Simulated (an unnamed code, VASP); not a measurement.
# VO2: VASP beside the unnamed code

```xyz
6
Lattice="4.5300 0.0000 0.0000 0.0000 4.5300 0.0000 0.0000 0.0000 2.8690" Properties=species:S:1:pos:R:3 pbc="T T T"
V     0.0000    0.0000    0.0000
V     2.2650    2.2650    1.4345
O     1.3817    1.3817    0.0000
O     0.8834    3.6467    1.4345
O     3.1483    3.1483    0.0000
O     3.6467    0.8834    1.4345
```

Alike in both runs: task single point; functional RPBE; k mesh 5 × 5 × 7; occupations fermi-dirac, width 0.1 eV; collinear spin.

|  | VASP | unnamed code |
| --- | --- | --- |
| version | VASP 6.6.1 | unnamed code |
| potentials or method | VASP PAW PBE potentials, release 64 (V_sv, O), cutoff 600 eV | plane waves, PAW |
| valence electrons in the cell | 50 | 50 |

|  | VASP | unnamed code | unnamed code less VASP |
| --- | --- | --- | --- |
| pressure (GPa) | 10.9 | 10.3 | -0.57 |
| traceless stress, the component that is largest in VASP (GPa) | -1.66 | -1.98 | -0.319 |
| net moment per atom (μB) | 0.33 | 0.33 | 0.000 |
| size of the moment on the site where the two differ most (μB) | 1.06 | 0.84 | -0.224 |

VASP's potentials were made for PBE, not for RPBE. Site moments also hang on the region over which each program counts them.

Cost of the runs:

- unnamed code: 7 s of wall time on 1 thread of an Arm Neoverse V1.

Each run was timed once on a shared host, so it is rough. A time includes anything else that the run computed. The unnamed code was a development build. These times show the scale of the cost.
